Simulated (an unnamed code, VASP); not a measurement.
# One calculation of V, two programs

```
V
1.0
     2.31553    0.00000    0.00000
     0.00000    2.31553    0.00000
     0.00000    0.00000    2.31553
V
1
Direct
  0.00000 0.00000 0.00000
```

Alike in both runs: task single point; functional LDA; k mesh 15 × 15 × 15; occupations fermi-dirac, width 0.1 eV; no spin polarisation.

|  | VASP | unnamed code |
| --- | --- | --- |
| version | VASP 6.6.1 | unnamed code |
| potentials or method | VASP PAW LDA potentials, release 64 (V_sv), cutoff 520 eV | plane waves (420 eV) with PAW, scalar-relativistic |
| valence electrons in the cell | 13 | 13 |

|  | VASP | unnamed code | unnamed code less VASP |
| --- | --- | --- | --- |
| pressure (GPa) | 17.6 | 16.5 | -1.05 |

LDA's correlation is that of Perdew and Zunger in VASP and of Perdew and Wang (1992) in the unnamed code.
